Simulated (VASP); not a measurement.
# MnO (Cm) in VASP: notebook, part 2 of 2

VASP 6.6.1.

## Step 3: Single point, PBE, collinear spin, ferromagnetic start (14.34 Å³/atom)

This run uses another cell than the first one, of 14.34 Å³/atom.

INCAR reads:

```
SYSTEM = MnO
ALGO = Normal ; EDIFF = 1E-7
ENCUT = 520 ; GGA = PE
ISIF = 2 ; ISMEAR = -1
ISPIN = 2 ; LASPH = .True.
LCHARG = .False. ; LMAXMIX = 4
LORBIT = 11 ; LREAL = .False.
LWAVE = .False. ; MAGMOM = 4 0
NBANDS = 20 ; NELM = 150
PREC = Accurate ; SIGMA = 0.05
```

KPOINTS reads:

```
k-points
0
Gamma
  9 9 9
  0 0 0
```

POSCAR reads:

```
MnO
1.0
    2.9712935166     -1.7169813801      0.0000000000
    2.9712935166      1.7169813801      0.0000000000
   -1.9846287531      0.0000000000      2.8103092467
Mn O
1 1
Direct
    0.5001990000      0.5001990000      0.5006650000
    0.7498025000      0.7498025000      0.2493360000
```

Potentials or basis: VASP PAW PBE potentials, release 64 (Mn_pv, O).

Started as:

```bash
cat potpaw_PBE.64/Mn_pv/POTCAR potpaw_PBE.64/O/POTCAR > POTCAR
mpirun -np 1 vasp_std > vasp.out
```

OUTCAR:

```text
SYSTEM = MnO
   EDIFF = 1E-7
   ENCUT = 520
   GGA = PE
   ISIF = 2
   ISMEAR = -1
   ISPIN = 2
   LASPH = .True.
   LORBIT = 11
   LREAL = .False.
   NELM = 150
   PREC = Accurate

 ion  position               nearest neighbor table
   1  0.500  0.500  0.501-   2 2.10   2 2.10   2 2.10   2 2.10
   2  0.750  0.750  0.249-   1 2.10   1 2.10   1 2.10   1 2.10

  LATTYP: Found a base centered monoclinic cell.
 ALAT       =     5.9425870332
 B/A-ratio  =     0.5778565364
 C/A-ratio  =     0.5789455757
 COS(beta)  =    -0.5768541066

  Lattice vectors:

 A1 = (   2.9712935166,  -1.7169813801,   0.0000000000)
 A2 = (   2.9712935166,   1.7169813801,   0.0000000000)
 A3 = (  -1.9846287531,   0.0000000000,   2.8103092467)

Analysis of symmetry for initial positions (statically):
=====================================================================
 Subroutine PRICEL returns:
 Original cell was already a primitive cell.

 Routine SETGRP: Setting up the symmetry group for a
 base centered monoclinic supercell.

 Subroutine GETGRP returns: Found  2 space group operations
 (whereof  2 operations were pure point group operations)
 out of a pool of  4 trial point group operations.

The static configuration has the point symmetry C_1h.

Analysis of symmetry for dynamics (positions and initial velocities):
=====================================================================
 Subroutine PRICEL returns:
 Original cell was already a primitive cell.

 Routine SETGRP: Setting up the symmetry group for a
 base centered monoclinic supercell.

 Subroutine GETGRP returns: Found  2 space group operations
 (whereof  2 operations were pure point group operations)
 out of a pool of  4 trial point group operations.

The dynamic configuration has the point symmetry C_1h.

Analysis of structural, dynamic, and magnetic symmetry:
=====================================================================
 Subroutine PRICEL returns:
 Original cell was already a primitive cell.

[... 149 lines left out ...]
  ext. energy  EPLUGINS =         0.00000000
  ---------------------------------------------------
  free energy    TOTEN  =       -16.40511351 eV

  energy without entropy =      -16.40333750  energy(sigma->0) =      -16.40422551

 E-fermi :   4.8875     XC(G=0): -10.1901

 val. band max:        4.8825936135   @ k =   0.0000   0.0000   0.0000
 cond. band min:       4.8882616293   @ k =   0.0000   0.0000   0.0000
 fundamental gap:      0.0056680159
 Fermi energy:         4.8875010918

 spin component 1

 k-point     1 :       0.0000    0.0000    0.0000
  band No.  band energies     occupation
      1     -45.5460      1.00000
      2     -45.5454      1.00000
      3     -45.5446      1.00000
      4     -14.3753      1.00000
      5      -0.8069      1.00000
      6      -0.7951      1.00000
[... 541 lines left out ...]
     19      26.0196      0.00000
     20      29.1092      0.00000

 [... further k-points ...]

 spin component 2

 k-point     1 :       0.0000    0.0000    0.0000
  band No.  band energies     occupation
      1     -40.7835      1.00000
      2     -40.7831      1.00000
      3     -40.7818      1.00000
      4     -13.9639      1.00000
      5       0.5007      1.00000
      6       0.5147      1.00000
[... 541 lines left out ...]
     19      26.5922      0.00000
     20      30.0031      0.00000

 [... further k-points ...]

------------------------ aborting loop because EDIFF is reached ----------------------------------------

  FORCE on cell =-STRESS in cart. coord.  units (eV):
  Direction    XX          YY          ZZ          XY          YZ          ZX
  --------------------------------------------------------------------------------------
  -------------------------------------------------------------------------------------
  Total       -0.6376987     -0.6392183     -0.6740942      0.0000000      0.0000000      0.0042295
  in kB      -35.6312316    -35.7161390    -37.6648200      0.0000000      0.0000000      0.2363216
  external PRESSURE =     -36.3373969 kB  Pullay stress =       0.0000000 kB

 VOLUME and BASIS-vectors are now :
 -----------------------------------------------------------------------------
  energy-cutoff  :      520.00
  volume of cell :       28.67
      direct lattice vectors                 reciprocal lattice vectors
     2.971293517 -1.716981380  0.000000000     0.168276879 -0.291208749  0.118836435
     2.971293517  1.716981380  0.000000000     0.168276879  0.291208749  0.118836435
    -1.984628753  0.000000000  2.810309247     0.000000000  0.000000000  0.355832726

 POSITION                                       TOTAL-FORCE (eV/Angst)
 -----------------------------------------------------------------------------------
      1.97884      0.00000      1.40702         0.001277      0.000000      0.000004
      3.96093      0.00000      0.70071        -0.001277      0.000000     -0.000004
 -----------------------------------------------------------------------------------
    total drift:                                0.000028      0.000000     -0.000217

  FREE ENERGIE OF THE ION-ELECTRON SYSTEM (eV)
  ---------------------------------------------------
  free  energy   TOTEN  =       -16.4051135116 eV

  energy  without entropy=      -16.4033374991  energy(sigma->0) =      -16.40422551

 total charge

# of ion       s       p       d       tot
------------------------------------------
    1        0.225   6.196   4.920  11.341
    2        1.554   3.424   0.000   4.978
--------------------------------------------------
tot          1.778   9.620   4.920  16.319

 magnetization (x)

# of ion       s       p       d       tot
------------------------------------------
    1        0.037   0.054   4.347   4.438
    2        0.018   0.165   0.000   0.183
--------------------------------------------------
tot          0.055   0.219   4.347   4.621
```

stdout:

```text
POSCAR found type information on POSCAR MnO
 POSCAR found :  2 types and       2 ions
 scaLAPACK will be used
 LDA part: xc-table for (Slater+PW92), standard interpolation
 POSCAR, INCAR and KPOINTS ok, starting setup
 FFT: planning ... GRIDC
 FFT: planning ... GRID_SOFT
 FFT: planning ... GRID
 WAVECAR not read
 entering main loop
```

It took 5.9 min on 1 thread of Intel Xeon 8259CL, shared host; peak memory 0.31 GiB.

What came out:

| Item | Value |
| --- | --- |
| Free energy | -16.4051 eV |
| Pressure | -3.6 GPa |
| Band gap on the k mesh | zero (filled and empty bands overlap) |
| Net moment | 5.00 μB per cell |
| Site moments | Mn +4.44; O +0.18 μB |
| Valence electrons inside the program's atomic spheres | Mn 11.34; O 4.98 |

Stress tensor (GPa, compression positive):
```
-3.56  0.00  0.02
 0.00 -3.57  0.00
 0.02  0.00 -3.77
```

Caveat: the cell stands under tension; a cell with one magnetic atom can't hold antiferromagnetic order, which such compounds often take; semilocal functionals often make such compounds metallic where correlation or magnetic order opens a gap, which also shifts bond lengths.

## Step 4: Single point, PBE, collinear spin, ferromagnetic start (14.62 Å³/atom)

INCAR reads:

```
SYSTEM = MnO
PREC = Accurate ; ENCUT = 520
EDIFF = 1E-6 ; ISMEAR = -1
SIGMA = 0.05 ; LREAL = .False.
LASPH = .True. ; NELM = 150
ALGO = Normal ; ISIF = 2
LWAVE = .False. ; LCHARG = .False.
ISPIN = 2 ; MAGMOM = 4 0
LORBIT = 11 ; LMAXMIX = 4
GGA = PE ; NBANDS = 20
```

KPOINTS reads:

```
regular mesh
0
Gamma
  9 9 9
  0 0 0
```

POSCAR reads:

```
MnO
1.0
    2.9909715306     -1.7283524491      0.0000000000
    2.9909715306      1.7283524491      0.0000000000
   -1.9977723729      0.0000000000      2.8289211086
Mn O
1 1
Direct
    0.5001990000      0.5001990000      0.5006650000
    0.7498025000      0.7498025000      0.2493360000
```

Potentials or basis: VASP PAW PBE potentials, release 64 (Mn_pv, O).

Started as:

```bash
cat potpaw_PBE.64/Mn_pv/POTCAR potpaw_PBE.64/O/POTCAR > POTCAR
mpirun -np 1 vasp_std > vasp.out
```

OUTCAR:

```text
SYSTEM = MnO
   PREC = Accurate
   ENCUT = 520
   EDIFF = 1E-6
   ISMEAR = -1
   LREAL = .False.
   LASPH = .True.
   NELM = 150
   ISIF = 2
   ISPIN = 2
   LORBIT = 11
   GGA = PE

 ion  position               nearest neighbor table
   1  0.500  0.500  0.501-   2 2.12   2 2.12   2 2.12   2 2.12
   2  0.750  0.750  0.249-   1 2.12   1 2.12   1 2.12   1 2.12

  LATTYP: Found a base centered monoclinic cell.
 ALAT       =     5.9819430612
 B/A-ratio  =     0.5778565364
 C/A-ratio  =     0.5789455757
 COS(beta)  =    -0.5768541066

  Lattice vectors:

 A1 = (   2.9909715306,  -1.7283524491,   0.0000000000)
 A2 = (   2.9909715306,   1.7283524491,   0.0000000000)
 A3 = (  -1.9977723729,   0.0000000000,   2.8289211086)

Analysis of symmetry for initial positions (statically):
=====================================================================
 Subroutine PRICEL returns:
 Original cell was already a primitive cell.

 Routine SETGRP: Setting up the symmetry group for a
[... 753 lines left out ...]
      5       0.4121      1.00000
      6       0.4258      1.00000
[... 541 lines left out ...]
     19      26.2404      0.00000
     20      29.5546      0.00000

 [... further k-points ...]

------------------------ aborting loop because EDIFF is reached ----------------------------------------

  FORCE on cell =-STRESS in cart. coord.  units (eV):
  Direction    XX          YY          ZZ          XY          YZ          ZX
  --------------------------------------------------------------------------------------
  -------------------------------------------------------------------------------------
  Total       -0.9988507     -1.0013043     -1.0367130      0.0000000      0.0000000      0.0045049
  in kB      -54.7161745    -54.8505799    -56.7902383      0.0000000      0.0000000      0.2467735
  external PRESSURE =     -55.4523309 kB  Pullay stress =       0.0000000 kB

 VOLUME and BASIS-vectors are now :
 -----------------------------------------------------------------------------
  energy-cutoff  :      520.00
  volume of cell :       29.25
      direct lattice vectors                 reciprocal lattice vectors
     2.990971531 -1.728352449  0.000000000     0.167169762 -0.289292847  0.118054594
     2.990971531  1.728352449  0.000000000     0.167169762  0.289292847  0.118054594
    -1.997772373  0.000000000  2.828921109     0.000000000  0.000000000  0.353491653

 POSITION                                       TOTAL-FORCE (eV/Angst)
 -----------------------------------------------------------------------------------
      1.99195      0.00000      1.41634         0.001123      0.000000     -0.000932
      3.98716      0.00000      0.70535        -0.001123      0.000000      0.000932
 -----------------------------------------------------------------------------------
    total drift:                               -0.000022      0.000000      0.000180

  FREE ENERGIE OF THE ION-ELECTRON SYSTEM (eV)
  ---------------------------------------------------
  free  energy   TOTEN  =       -16.3893391745 eV

  energy  without entropy=      -16.3876566469  energy(sigma->0) =      -16.38849791

 total charge

# of ion       s       p       d       tot
------------------------------------------
    1        0.221   6.188   4.914  11.323
    2        1.554   3.415   0.000   4.969
--------------------------------------------------
tot          1.775   9.603   4.914  16.292

 magnetization (x)

# of ion       s       p       d       tot
------------------------------------------
    1        0.037   0.052   4.355   4.444
    2        0.018   0.160   0.000   0.178
--------------------------------------------------
tot          0.055   0.212   4.355   4.622
```

OSZICAR:

```text
N       E                     dE             d eps       ncg     rms          rms(c)
DAV:   1     0.173182695925E+03    0.17318E+03   -0.10758E+04 16424   0.106E+03
DAV:   2    -0.942265643505E+01   -0.18261E+03   -0.17018E+03 16808   0.314E+02
DAV:   3    -0.190990546019E+02   -0.96764E+01   -0.95638E+01 18528   0.791E+01
DAV:   4    -0.191821845062E+02   -0.83130E-01   -0.83113E-01 18336   0.770E+00
DAV:   5    -0.191830937643E+02   -0.90926E-03   -0.90924E-03 18532   0.797E-01    0.145E+01
DAV:   6    -0.168499867528E+02    0.23331E+01   -0.13952E+01 21660   0.377E+01    0.144E+01
DAV:   7    -0.164054070058E+02    0.44458E+00   -0.19251E+00 17912   0.199E+01    0.803E+00
DAV:   8    -0.164035438062E+02    0.18632E-02   -0.22111E-01 18380   0.318E+00    0.447E+00
DAV:   9    -0.163883499698E+02    0.15194E-01   -0.54176E-02 16920   0.219E+00    0.801E-01
DAV:  10    -0.163887593533E+02   -0.40938E-03   -0.93376E-03 17348   0.921E-01    0.213E-01
DAV:  11    -0.163891660258E+02   -0.40667E-03   -0.18689E-03 18392   0.363E-01    0.109E-01
DAV:  12    -0.163892784184E+02   -0.11239E-03   -0.81581E-05 18480   0.104E-01    0.429E-02
DAV:  13    -0.163893226451E+02   -0.44227E-04   -0.39942E-05 18372   0.490E-02    0.373E-02
DAV:  14    -0.163893392111E+02   -0.16566E-04   -0.13449E-05 18448   0.240E-02    0.103E-02
DAV:  15    -0.163893391745E+02    0.36564E-07   -0.97839E-07 15540   0.852E-03
   1 F= -.16389339E+02 E0= -.16388498E+02  d E =-.168253E-02  mag=     4.9990
```

stdout:

```text
POSCAR found type information on POSCAR MnO
 POSCAR found :  2 types and       2 ions
 scaLAPACK will be used
 LDA part: xc-table for (Slater+PW92), standard interpolation
 POSCAR, INCAR and KPOINTS ok, starting setup
 FFT: planning ... GRIDC
 FFT: planning ... GRID_SOFT
 FFT: planning ... GRID
 WAVECAR not read
 entering main loop
```

It took 5.7 min on 1 thread of Intel Xeon 8259CL, shared host; peak memory 0.31 GiB.

What came out:

| Quantity | Value |
| --- | --- |
| Free energy | -16.3893 eV |
| Pressure | -5.5 GPa |
| Net moment | 5.00 μB per cell |
| Site moments | Mn +4.44; O +0.18 μB |
| Valence electrons inside the program's atomic spheres | Mn 11.32; O 4.97 |

Caveat: the cell stands under tension; a cell with one magnetic atom can't hold antiferromagnetic order, which such compounds often take; semilocal functionals often make such compounds metallic where correlation or magnetic order opens a gap, which also shifts bond lengths.

## Step 5: The runs side by side

```csv
level,potentials or basis,cell,gap on the mesh (eV),pressure (GPa),moment (μB)
LDA,"VASP PAW LDA potentials, release 64 (Mn_pv, O)","a = 3.454, b = 3.454, c = 3.463 Å, angles 120.0, 120.0, 60.0°, 2 atoms",none,-14.3,4.97
PBE,"VASP PAW PBE potentials, release 64 (Mn_pv, O)","a = 3.432, b = 3.432, c = 3.440 Å, angles 120.0, 120.0, 60.0°, 2 atoms",none,-3.6,5.00
PBE,"VASP PAW PBE potentials, release 64 (Mn_pv, O)","a = 3.454, b = 3.454, c = 3.463 Å, angles 120.0, 120.0, 60.0°, 2 atoms",-,-5.5,5.00
```

Alike in all rows: task single point; spin collinear, ferromagnetic start; k mesh 9 × 9 × 9; cutoff (eV) 520; smearing fermi-dirac 0.05 eV.

Caveats: the cell stands under tension; a cell with one magnetic atom can't hold antiferromagnetic order, which such compounds often take; semilocal functionals often make such compounds metallic where correlation or magnetic order opens a gap, which also shifts bond lengths.

Total energies depend on the potentials used, so only differences within one code and one set of settings carry meaning.
